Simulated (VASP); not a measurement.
# Bi2Te2Se (C2/m) in VASP: single point with r2SCAN+rVV10

Aim: the single point of Bi2Te2Se with r2SCAN+rVV10.

All numbers are computed with VASP 6.6.1; they aren't measurements. Logs are shortened: lines on timing, memory, paths and dates and some standing lists are left out, and cuts for length are marked.

## Step 1: The cell of the first run

The structure is monoclinic, space group C2/m (No. 12). Conventional cell: a = 12.686 Å, b = 4.276 Å, c = 12.866 Å, α = 90.00°, β = 112.18°, γ = 90.00°. Bi (site symmetry m) has 3 Se at 2.75 to 2.85 Å and 2 Te at 3.35 Å within 3.6 Å. Within 3.8 Å of Bi (site symmetry m) lie 5 Te at 2.90 to 3.24 Å. Within 3.8 Å of Te (site symmetry m) lie 5 Bi at 2.90 to 3.76 Å. Te (site symmetry m) has 5 Bi at 3.09 to 3.97 Å and 5 Se at 3.82 to 4.39 Å and 5 Te at 4.00 to 4.28 Å within 4.4 Å. Se (site symmetry m) has 3 Bi at 2.75 to 2.85 Å and 1 Se at 3.52 Å within 3.6 Å.

## Step 2: Single point, r2SCAN+rVV10

POSCAR reads:

```
Bi2Te2Se
1.0
    6.3072811731     -2.1377722721     -0.6719856460
    6.3072811731      2.1377722721     -0.6719856460
   -3.5682834887      0.0000000000     12.3608504151
Bi Te Se
4 4 2
Direct
    0.6975408936      0.6975408936      0.8540269926
    0.3024591064      0.3024591064      0.1459730074
    0.4005532248      0.4005532248      0.5989127648
    0.5994467752      0.5994467752      0.4010872352
    0.1748528958      0.1748528958      0.6056687975
    0.8251471042      0.8251471042      0.3943312025
    0.9781572539      0.9781572539      0.7861016679
    0.0218427461      0.0218427461      0.2138983321
    0.3506146652      0.3506146652      0.9549378284
    0.6493853348      0.6493853348      0.0450621716
```

INCAR.step1 reads:

```
SYSTEM = Bi2Te2Se
PREC = Accurate ; ENCUT = 550
ISMEAR = -1 ; SIGMA = 0.03
LREAL = .False. ; LASPH = .True.
NELM = 120 ; NBANDS = 59
GGA = PE ; ALGO = Normal
EDIFF = 1E-5 ; LWAVE = .True.
LCHARG = .False. ; GGA_COMPAT = .False.
```

INCAR.step2 reads:

```
SYSTEM = Bi2Te2Se
PREC = Accurate ; ENCUT = 550
EDIFF = 1E-6 ; ISMEAR = -1
SIGMA = 0.03 ; LREAL = .False.
LASPH = .True. ; NELM = 120
ALGO = Normal ; ISIF = 2
LWAVE = .False. ; LCHARG = .False.
METAGGA = R2SCAN ; LMIXTAU = .True.
LUSE_VDW = .True. ; IVDW_NL = 2
BPARAM = 11.95 ; CPARAM = 0.0093
NBANDS = 59 ; ISTART = 1
GGA_COMPAT = .False.
```

KPOINTS reads:

```
regular mesh
0
Gamma
  6 6 2
  0 0 0
```

Potentials or basis: VASP PAW PBE potentials, release 64 (Bi_d, Te, Se).

Launch:

```sh
cat potpaw_PBE.64/Bi_d/POTCAR potpaw_PBE.64/Te/POTCAR potpaw_PBE.64/Se/POTCAR > POTCAR
cp INCAR.step1 INCAR
mpirun -np 1 vasp_std > vasp.out
cp INCAR.step2 INCAR
mpirun -np 1 vasp_std > vasp.out
```

OUTCAR:

```text
SYSTEM = Bi2Te2Se
   PREC = Accurate
   ENCUT = 550
   EDIFF = 1E-6
   ISMEAR = -1
   LREAL = .False.
   LASPH = .True.
   NELM = 120
   ISIF = 2
   METAGGA = R2SCAN
   IVDW_NL = 2
   BPARAM = 11.95
   ISTART = 1

 ion  position               nearest neighbor table
   1  0.698  0.698  0.854-  10 2.75   9 2.85   9 2.85   7 3.35   7 3.35   5 3.76   5 3.76
   2  0.302  0.302  0.146-   9 2.75  10 2.85  10 2.85   8 3.35   8 3.35   6 3.76   6 3.76
   3  0.401  0.401  0.599-   5 2.90   7 3.09   7 3.09   6 3.24   6 3.24
   4  0.599  0.599  0.401-   6 2.90   8 3.09   8 3.09   5 3.24   5 3.24
   5  0.175  0.175  0.606-   3 2.90   4 3.24   4 3.24   1 3.76   1 3.76
   6  0.825  0.825  0.394-   4 2.90   3 3.24   3 3.24   2 3.76   2 3.76
   7  0.978  0.978  0.786-   3 3.09   3 3.09   1 3.35   1 3.35
   8  0.022  0.022  0.214-   4 3.09   4 3.09   2 3.35   2 3.35
   9  0.351  0.351  0.955-   2 2.75   1 2.85   1 2.85
  10  0.649  0.649  0.045-   1 2.75   2 2.85   2 2.85

  LATTYP: Found a base centered monoclinic cell.
 ALAT       =    12.6859545175
 B/A-ratio  =     0.3370297866
 C/A-ratio  =     1.0141597699
 COS(beta)  =    -0.3775756600

  Lattice vectors:

 A1 = (   6.3072811731,  -2.1377722721,  -0.6719856460)
 A2 = (   6.3072811731,   2.1377722721,  -0.6719856460)
 A3 = (  -3.5682834887,   0.0000000000,  12.3608504151)

Analysis of symmetry for initial positions (statically):
=====================================================================
 Subroutine PRICEL returns:
 Original cell was already a primitive cell.

 Routine SETGRP: Setting up the symmetry group for a
 base centered monoclinic supercell.

 Subroutine GETGRP returns: Found  4 space group operations
 (whereof  4 operations were pure point group operations)
 out of a pool of  4 trial point group operations.

The static configuration has the point symmetry C_2h.

Analysis of symmetry for dynamics (positions and initial velocities):
=====================================================================
 Subroutine PRICEL returns:
 Original cell was already a primitive cell.

 Routine SETGRP: Setting up the symmetry group for a
 base centered monoclinic supercell.

 Subroutine GETGRP returns: Found  4 space group operations
 (whereof  4 operations were pure point group operations)
 out of a pool of  4 trial point group operations.

The dynamic configuration has the point symmetry C_2h.

 Subroutine INISYM returns: Found  4 space group operations
 (whereof  4 operations are pure point group operations),
[... 121 lines left out ...]
   TEBEG  =    0.0;   TEEND  =   0.0 temperature during run
   PSTRESS=    0.0 pullay stress
   NELECT =      96.0000    total number of electrons
   NUPDOWN=      -1.0000    fix difference up-down
   EMIN   =  10.00;   EMAX   =-10.00  energy-range for DOS
   EFERMI =   0.00;   METHOD = LEGACY
   ISMEAR =    -1;   SIGMA  =   0.03  broadening in eV -4-tet -1-fermi 0-gaus
   EFERMI_NEDOS =   21; number of points for ismear=-14 and -15
   IALGO  =     38    algorithm
   IMIX   =      4    mixing-type and parameters
     AMIX     =   0.40;   BMIX     =  1.00
     AMIX_MAG =   1.60;   BMIX_MAG =  1.00
  volume/ion in A,a.u.               =      32.31       218.03
  Fermi-wavevector in a.u.,A,eV,Ry     =   1.092430  2.064393 16.237231  1.193403
  Thomas-Fermi vector in A             =   2.228695
   LORBIT       =      0    0 simple, 1 ext, 2 COOP (PROOUT), +10 PAW based schemes
   METAGGA = R2SCAN    functional components
   LHFCALC =     F    Hartree Fock is set to
   AEXX    =    0.0000 exact exchange contribution
   IVDW_NL    =     2    kernel type
   BPARAM     =11.9500
   IVDW    =     0    specifies the selected vdW correction
   LEPSILON=     F    determine dielectric tensor
   LRPA    =     F    only Hartree local field effects (RPA)
 non-spin polarized calculation
  energy-cutoff  :      550.00
  volume of cell :      323.08
 maximum number of plane-waves:      9498
 NGX is ok and might be reduce to    54
   NGX = 25   NGY = 25   NGZ = 49

 number of electron      96.0000009 magnetization

 Free energy of the ion-electron system (eV)
  ---------------------------------------------------
  ext. energy  EPLUGINS =         0.00000000
  ---------------------------------------------------
  free energy    TOTEN  =      -364.20523880 eV

  energy without entropy =     -364.20523651  energy(sigma->0) =     -364.20523766

 E-fermi :   5.5506     XC(G=0):  -9.9063

 val. band max:        5.2397695361   @ k =   0.1667   0.1667   0.0000
 cond. band min:       5.8415966595   @ k =   0.5000   0.5000   0.5000
 fundamental gap:      0.6018271233
 Fermi energy:         5.5505635543

 k-point     1 :       0.0000    0.0000    0.0000
  band No.  band energies     occupation
      1     -18.5197      2.00000
      2     -18.5015      2.00000
      3     -18.5012      2.00000
      4     -18.4998      2.00000
      5     -18.4964      2.00000
      6     -18.4945      2.00000
[... 1477 lines left out ...]
     58       8.3803      0.00000
     59       9.2436      0.00000

 [... further k-points ...]

------------------------ aborting loop because EDIFF is reached ----------------------------------------

  FORCE on cell =-STRESS in cart. coord.  units (eV):
  Direction    XX          YY          ZZ          XY          YZ          ZX
  --------------------------------------------------------------------------------------
  -------------------------------------------------------------------------------------
  Total        0.4539608      0.4480135      0.4354613      0.0000000      0.0000000     -0.0021727
  in kB        2.2511985      2.2217059      2.1594595      0.0000000      0.0000000     -0.0107742
  external PRESSURE =       2.2107880 kB  Pullay stress =       0.0000000 kB

 VOLUME and BASIS-vectors are now :
 -----------------------------------------------------------------------------
  energy-cutoff  :      550.00
  volume of cell :      323.08
      direct lattice vectors                 reciprocal lattice vectors
     6.307281173 -2.137772272 -0.671985646     0.081788955 -0.233888336  0.023610526
     6.307281173  2.137772272 -0.671985646     0.081788955  0.233888336  0.023610526
    -3.568283489  0.000000000 12.360850415     0.008892754  0.000000000  0.083467709

 POSITION                                       TOTAL-FORCE (eV/Angst)
 -----------------------------------------------------------------------------------
      5.75176      0.00000      9.61902        -0.001879      0.000000     -0.034844
      3.29452      0.00000      1.39785         0.001879      0.000000      0.034844
      2.91571      0.00000      6.86474         0.021542      0.000000     -0.014986
      6.13057      0.00000      4.15214        -0.021542      0.000000      0.014986
      0.04449      0.00000      7.25158        -0.026228      0.000000      0.012628
      9.00178      0.00000      3.76529         0.026228      0.000000     -0.012628
      9.53399      0.00000      8.40227        -0.008755      0.000000      0.023553
     -0.48771      0.00000      2.61461         0.008755      0.000000     -0.023553
      1.01536      0.00000     11.33263         0.032142      0.000000     -0.009382
      8.03092      0.00000     -0.31575        -0.032142      0.000000      0.009382
 -----------------------------------------------------------------------------------
    total drift:                                0.000000      0.000000     -0.000000

  FREE ENERGIE OF THE ION-ELECTRON SYSTEM (eV)
  ---------------------------------------------------
  free  energy   TOTEN  =      -364.2052388018 eV

  energy  without entropy=     -364.2052365147  energy(sigma->0) =     -364.20523766
```

It took 1.9 h on 1 thread of Intel Xeon 8259CL, shared host; peak memory 1.9 GiB.

What came out:

```yaml
Free_energy: -364.2052 eV
Pressure: 0.2 GPa
Largest_force: 0.035 eV/Å
Band_gap_on_the_k_mesh: 0.60 eV (least direct gap 0.69 eV)
```

Forces on the atoms (eV/Å):
```
Bi  -0.002  0.000 -0.035
Bi   0.002  0.000  0.035
Bi   0.022  0.000 -0.015
Bi  -0.022  0.000  0.015
Te  -0.026  0.000  0.013
Te   0.026  0.000 -0.013
Te  -0.009  0.000  0.024
Te   0.009  0.000 -0.024
Se   0.032  0.000 -0.009
Se  -0.032  0.000  0.009
```

Levels at points of the mesh, in eV from the valence-band top:
```tsv
k point	band 45	band 46	band 47	band 48	band 49	band 50	band 51	band 52
(0.00, 0.00, 0.00)	-0.60	-0.47	-0.19	-0.13	1.02	1.15	2.13	2.42
(0.50, 0.00, 0.00)	-0.81	-0.67	-0.64	-0.53	1.11	1.58	1.88	2.17
(0.50, 0.50, 0.00)	-0.48	-0.35	-0.26	-0.09	0.60	0.89	1.57	1.59
(0.00, 0.00, 0.50)	-0.66	-0.66	-0.51	-0.48	1.68	1.91	1.94	2.03
(0.50, 0.00, 0.50)	-1.27	-1.09	-1.04	-0.44	1.76	1.78	1.97	2.46
(0.50, 0.50, 0.50)	-0.73	-0.62	-0.47	-0.34	0.60	1.53	1.66	1.69
```

Caveat: the PAW data sets were made with another functional, which shifts forces and pressure a little; spin-orbit coupling is left out, which moves the levels of the heavy elements.
